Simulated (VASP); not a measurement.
Runs of VASP 6.6.1 on CdSe. The structure is that of space group P6_3/mmc (No. 194), or close to it. The cells are those of the table. 

```csv
level,cell,gap on the mesh (eV),pressure (GPa)
r2SCAN,"a = 4.693, b = 4.693, c = 6.119 Å, angles 90.0, 90.0, 120.0°, 4 atoms",(b),-2.6
PBE,"a = 4.546, b = 4.546, c = 5.949 Å, angles 90.0, 90.0, 120.0°, 4 atoms",0.27,3.8
r2SCAN,"a = 4.508, b = 4.508, c = 5.879 Å, angles 90.0, 90.0, 120.0°, 4 atoms",0.74,4.3
PBE,"a = 4.687, b = 4.687, c = 6.133 Å, angles 90.0, 90.0, 120.0°, 4 atoms",0.20,-1.1
PBE,"a = 4.641, b = 4.641, c = 6.073 Å, angles 90.0, 90.0, 120.0°, 4 atoms",0.23,0.3
r2SCAN,"a = 4.602, b = 4.602, c = 6.002 Å, angles 90.0, 90.0, 120.0°, 4 atoms",0.70,0.3
PBE,"a = 4.732, b = 4.732, c = 6.192 Å, angles 90.0, 90.0, 120.0°, 4 atoms",0.16,(a)
```

Alike in all rows: task single point; potentials or basis VASP PAW PBE potentials, release 64 (Cd, Se); no spin polarisation; k mesh 6 × 6 × 4; cutoff (eV) 520; smearing gaussian 0.01 eV.

Q: Fill in the values left out.

A: (a) -2.2; (b) 0.65.

Caveats: semilocal functionals underestimate gaps, and a narrow one can read as zero; the PAW data sets were made with another functional, which shifts forces and pressure a little (at least some runs); the cell stands under pressure (at least some runs).

A k mesh can miss the band edges, and the runs leave out spin-orbit coupling on Cd, Se.

Wall times with 4 atoms in the input: PBE single point (4 runs), 49 to 68 s each; r2SCAN single point (3 runs), 3.3 to 4.3 min each. They ran on one MPI rank of AMD EPYC 7R43 (Zen 3). Launch command: `mpirun -np 1 vasp_std > vasp.out`. This isn't a like-for-like benchmark. The hosts were shared, so the times are rough.
